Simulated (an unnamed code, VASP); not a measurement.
## Two plane-wave programs on Al3GaN4

```
CELL_PARAMETERS angstrom
-5.03808 0.00000 -0.00006
0.00000 -3.12495 0.00000
-0.00662 0.00000 13.82079
ATOMIC_POSITIONS crystal
Al 0.50001 0.50000 0.65311
Al 0.49987 0.50000 0.26164
Al 0.99938 0.50000 0.13153
Al 0.99952 0.50000 0.52300
Al 0.99925 0.00000 0.71746
Al 0.99911 0.00000 0.32599
Ga 0.50053 0.00000 0.06549
Ga 0.50067 0.00000 0.45696
N 0.88932 0.00000 0.06554
N 0.88946 0.00000 0.45701
N 0.87756 0.50000 0.65306
N 0.87742 0.50000 0.26159
N 0.37463 0.50000 0.13380
N 0.37477 0.50000 0.52526
N 0.37684 0.00000 0.71520
N 0.37670 0.00000 0.32373
```

Alike in both runs: task single point; functional r2SCAN; k mesh 5 × 7 × 2; occupations gaussian, width 0.05 eV; no spin polarisation.

|  | VASP | unnamed code |
| --- | --- | --- |
| version | VASP 6.6.1 | unnamed code |
| potentials or method | VASP PAW PBE potentials, release 64 (Al, Ga_d, N) | scalar-relativistic, plane waves, PAW |
| plane-wave cutoff (eV) | 520 | 500 |
| valence electrons in the cell | 84 | 84 |

|  | VASP | unnamed code | unnamed code less VASP |
| --- | --- | --- | --- |
| gap on the k mesh at the Fermi level (eV) | 1.32 | 1.33 | +0.009 |
| least direct gap on the mesh (eV) | 1.44 | 1.44 | +0.005 |
| pressure (GPa) | -3.3 | -3.3 | +0.01 |
| traceless stress, the component that is largest in VASP (GPa) | -3.46 | -3.49 | -0.029 |
| rms of the force components (eV/Å) | 0.796 | 0.805 | +0.0097 |

VASP's potentials were made for PBE, not for r2SCAN. Atom by atom the forces differ by 0.031 eV/Å (rms over components). With one functional, cell and mesh, what is left measures potentials, basis and numerics.

How long it took:

|  | VASP | unnamed code |
| --- | --- | --- |
| wall time | not given | 40 s |
| run on | 1 core | 2 threads |
| processor | virtual AMD Turin | Arm Neoverse V1 |
| launch command | `mpirun -np 1 vasp_std > vasp.out` | `dft run input.yaml --threads 2 --pin off --max-ram 5120MiB --backend cpu --events-out ev --progress --plain --runs-dir out` |

Each run was timed once on a shared host, so it is rough. A time includes anything else that the run computed. The unnamed code was a development build.
